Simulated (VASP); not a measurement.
A run of VASP 6.6.1:

Contents of INCAR:

```
PREC     = Accurate       # precision mode
ENCUT    = 520            # plane-wave cutoff, eV
EDIFF    = 1E-6           # SCF threshold, eV
ISMEAR   = 0              # smearing method
SIGMA    = 0.1            # smearing width, eV
LREAL    = F              # projectors in reciprocal space
LASPH    = T              # aspherical terms in the spheres
NELM     = 80             # most SCF steps
ALGO     = Normal         # electronic algorithm
ISIF     = 2              # what is computed and relaxed
LWAVE    = F              # write WAVECAR
LCHARG   = F              # write CHGCAR
GGA      = PE             # functional
NBANDS   = 13             # bands
```

File KPOINTS:

```
Automatic mesh
0
Gamma
  8 8 8
```

POSCAR

```
Pb
1.0
    0.0000000000      2.5173903557      2.5173903557
    2.5173903557      0.0000000000      2.5173903557
    2.5173903557      2.5173903557      0.0000000000
Pb
1
Direct
    0.0000000000      0.0000000000      0.0000000000
```

Potentials or basis: VASP PAW PBE potentials, release 64 (Pb_d).

Run with:

```console
$ cat potpaw_PBE.64/Pb_d/POTCAR > POTCAR
$ mpirun -np 1 vasp_std > vasp.out
```

Hardware: 1 thread of Intel(R) Xeon(R) Platinum 8259CL CPU @ 2.50GHz (Skylake/Cascade Lake) (shared host).

Question: Estimate the wall time of this run.

Answer: Wall time 9.9 s on 1 thread of Intel(R) Xeon(R) Platinum 8259CL CPU @ 2.50GHz (Skylake/Cascade Lake), on a shared host, peak memory 0.15 GiB. Counts: scf iterations 10, k points 29.
